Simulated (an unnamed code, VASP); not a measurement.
One calculation of BaZrO3, two programs

Contents of POSCAR:

```
BaZrO3
1.0
    4.0371407176      0.0000000000      0.0000000000
    0.0000000000      4.0371407176      0.0000000000
    0.0000000000      0.0000000000      4.0371407176
Ba Zr O
1 1 3
Direct
    0.0000000000      0.0000000000      0.0000000000
    0.5000000000      0.5000000000      0.5000000000
    0.5000000000      0.5000000000      0.0000000000
    0.5000000000      0.0000000000      0.5000000000
    0.0000000000      0.5000000000      0.5000000000
```

INCAR.step1

```
PREC     = Accurate       # precision mode
ENCUT    = 520            # plane-wave cutoff, eV
ISMEAR   = 0              # smearing method
SIGMA    = 0.01           # smearing width, eV
LREAL    = F              # projectors in reciprocal space
LASPH    = T              # aspherical terms in the spheres
NELM     = 100            # most SCF steps
NBANDS   = 28             # bands
GGA      = PE             # functional
ALGO     = Normal         # electronic algorithm
EDIFF    = 1E-4           # SCF threshold, eV
LWAVE    = T              # write WAVECAR
LCHARG   = F              # write CHGCAR
```

Contents of INCAR.step2:

```
PREC     = Accurate       # precision mode
ENCUT    = 520            # plane-wave cutoff, eV
EDIFF    = 1E-7           # SCF threshold, eV
ISMEAR   = 0              # smearing method
SIGMA    = 0.01           # smearing width, eV
LREAL    = F              # projectors in reciprocal space
LASPH    = T              # aspherical terms in the spheres
NELM     = 100            # most SCF steps
ALGO     = Normal         # electronic algorithm
ISIF     = 2              # what is computed and relaxed
LWAVE    = F              # write WAVECAR
LCHARG   = F              # write CHGCAR
METAGGA  = R2SCAN         # meta-GGA
LMIXTAU  = T            
NBANDS   = 28             # bands
ISTART   = 1
```

File KPOINTS:

```
Automatic mesh
0
Gamma
  6 6 6
```

Input for the unnamed code:

```yaml
crystal:
  lattice:
    - [4.0371407176, 0.0, 0.0]
    - [0.0, 4.0371407176, 0.0]
    - [0.0, 0.0, 4.0371407176]
  atoms:
    - { symbol: Ba, position: [0.0, 0.0, 0.0] }
    - { symbol: Zr, position: [0.5, 0.5, 0.5] }
    - { symbol: O, position: [0.5, 0.5, 0.0] }
    - { symbol: O, position: [0.5, 0.0, 0.5] }
    - { symbol: O, position: [0.0, 0.5, 0.5] }
kpoints:
  mp_grid: { grid: [6, 6, 6] }
  band_path:
    path: [[0.0, 0.0, 0.0], [0.0, 0.5, 0.0], [0.5, 0.5, 0.0], [0.5, 0.5, 0.5]]
    npoints: 1
hamiltonian:
  xc: r2scan
scf:
  occupations: { method: fixed }
  n_extra_bands: 5
output:
  forces: true
  stress: true
  eigenvalues: true
```

Change from the starting cell: hydrostatic strain -4.0%.

Alike in both runs: task single point; functional r2SCAN; k mesh 6 × 6 × 6; no spin polarisation.

|  | VASP | unnamed code |
| --- | --- | --- |
| version | VASP 6.6.1 | unnamed code |
| potentials or method | VASP PAW PBE potentials, release 64 (Ba_sv, Zr_sv, O) | plane waves, PAW |
| plane-wave cutoff (eV) | 520 | 500 |
| occupations | gaussian, width 0.01 eV | fixed |
| valence electrons in the cell | 40 | 40 |

The unnamed code gave:

```
gap on the k mesh at the Fermi level (eV) : 4.03
pressure (GPa)                            : 26.1
```

Q: Which values does VASP return?

A: gap on the k mesh at the Fermi level (eV): 3.96; pressure (GPa): 27.8.

VASP's potentials were made for PBE, not for r2SCAN.

Spin-orbit coupling is off throughout.

How long it took:

- unnamed code: 2.4 s of wall time on 2 threads of an AMD EPYC 7R13 (Zen 3), started by `dft run input.yaml --threads 2 --pin off --max-ram 20275MiB --backend cpu --events-out ev --progress --plain --runs-dir out`.

Each run was timed once on a shared host, so it is rough. A run may also have computed things that aren't shown. The unnamed code was a development build. These times show the scale of the cost.
